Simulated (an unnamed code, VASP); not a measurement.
## Sb in VASP and in the unnamed code

INCAR

```
SYSTEM = Sb
ALGO = Normal
EDIFF = 1E-6
ENCUT = 520
ISIF = 2
ISMEAR = -1
LASPH = .True.
LCHARG = .True.
LELF = .True.
LREAL = .False.
LVHAR = .True.
LWAVE = .False.
NBANDS = 8
NELM = 100
PREC = Accurate
SIGMA = 0.1
```

KPOINTS

```
k-points
0
Gamma
  13 13 13
  0 0 0
```

The input POSCAR:

```
Sb
1.0
   -1.9261586496      1.9261586496      1.9261586496
    1.9261586496     -1.9261586496      1.9261586496
    1.9261586496      1.9261586496     -1.9261586496
Sb
1
Direct
    0.0000000000      0.0000000000      0.0000000000
```

Input for the unnamed code:

```yaml
crystal:
  lattice:
    - [-1.9261586496, 1.9261586496, 1.9261586496]
    - [1.9261586496, -1.9261586496, 1.9261586496]
    - [1.9261586496, 1.9261586496, -1.9261586496]
  atoms:
    - { symbol: Sb, position: [0.0, 0.0, 0.0] }
hamiltonian:
  xc: lda
  pseudopotentials:
    kind: paw
    paw:
      Sb: "pseudopotentials/Sb.paw"
basis:
  ecutwfc: 420
  fft_grid_basis: typed
kpoints:
  mp_grid: { grid: [13, 13, 13], shift: [0, 0, 0] }
magnetization:
  spin_polarized: false
scf:
  occupations: { method: fermi_dirac, width: 0.1 }
  lower_state_search: "off"
output:
  stress: true
```

Alike in both runs: task single point; functional LDA; k mesh 13 × 13 × 13; occupations fermi-dirac, width 0.1 eV; no spin polarisation.

```csv
,VASP,unnamed code
version,VASP 6.6.1,unnamed code
potentials or method,"VASP PAW LDA potentials, release 64 (Sb), cutoff 520 eV","plane waves (420 eV) with PAW, scalar-relativistic"
valence electrons in the cell,5,15
```

|  | VASP | unnamed code | unnamed code less VASP |
| --- | --- | --- | --- |
| pressure (GPa) | -6.3 | -6.3 | -0.01 |

LDA's correlation is that of Perdew and Zunger in VASP and of Perdew and Wang (1992) in the unnamed code. VASP's potentials hold 5 valence electrons a cell and the unnamed code's 15, so a difference there can come from the potentials and not from the codes.

Spin-orbit coupling is off throughout.

Cost of the runs:

- unnamed code: 0.94 s of wall time on 2 threads of an Arm Neoverse V1, started by `dft run input.yaml --threads 2 --pin off --max-ram 5120MiB --backend cpu --events-out ev --progress --plain --runs-dir out`.

Each run was timed once on a shared host, so it is rough. A run may also have computed things that aren't shown. The unnamed code was a development build.
